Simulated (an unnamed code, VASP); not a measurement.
## Two plane-wave programs on Al2Pt

Contents of INCAR:

```
SYSTEM = Al2Pt
PREC = Accurate
ENCUT = 500
EDIFF = 1E-6
ISMEAR = 0
SIGMA = 0.1
LREAL = .False.
LASPH = .True.
NELM = 120
ALGO = Normal
ISIF = 2
LWAVE = .False.
LCHARG = .True.
GGA = PE
LELF = .True.
LVHAR = .True.
NBANDS = 15
GGA_COMPAT = .False.
```

The input KPOINTS:

```
regular mesh
0
Gamma
  6 6 6
  0 0 0
```

POSCAR

```
Al2Pt
1.0
    0.0000000000      3.0904436776      3.0904436776
    3.0904436776      0.0000000000      3.0904436776
    3.0904436776      3.0904436776      0.0000000000
Al Pt
2 1
Direct
    0.2500000000      0.2500000000      0.2500000000
    0.7500000000      0.7500000000      0.7500000000
    0.0000000000      0.0000000000      0.0000000000
```

Input for the unnamed code:

```yaml
crystal:
  lattice:
    - [0.0, 3.0904436776, 3.0904436776]
    - [3.0904436776, 0.0, 3.0904436776]
    - [3.0904436776, 3.0904436776, 0.0]
  atoms:
    - { symbol: Al, position: [0.25, 0.25, 0.25] }
    - { symbol: Al, position: [0.75, 0.75, 0.75] }
    - { symbol: Pt, position: [0.0, 0.0, 0.0] }
basis:
  ecutwfc: 420
kpoints:
  mp_grid: { grid: [6, 6, 6] }
hamiltonian:
  xc: pbe
scf:
  occupations: { method: gaussian, width: 0.1 }
output:
  forces: true
  stress: true
  eigenvalues: true
```

Alike in both runs: task single point; functional PBE; k mesh 6 × 6 × 6; occupations gaussian, width 0.1 eV; no spin polarisation.

|  | VASP | unnamed code |
| --- | --- | --- |
| version | VASP 6.6.1 | unnamed code |
| potentials or method | VASP PAW PBE potentials, release 64 (Al, Pt), cutoff 500 eV | scalar-relativistic, plane waves, PAW |
| valence electrons in the cell | 16 | 24 |

```tsv
	VASP	unnamed code	unnamed code less VASP
gap on the k mesh at the Fermi level (eV)	none	none	-
pressure (GPa)	-11.8	-11.6	+0.13
```

A gap of «none» marks a metal or a gap that the smearing closes. The functional is the same, so the differences come from potentials, cutoffs and numerics. VASP's potentials hold 16 valence electrons a cell and the unnamed code's 24, so a difference there can come from the potentials and not from the codes.

Spin-orbit coupling is off throughout.
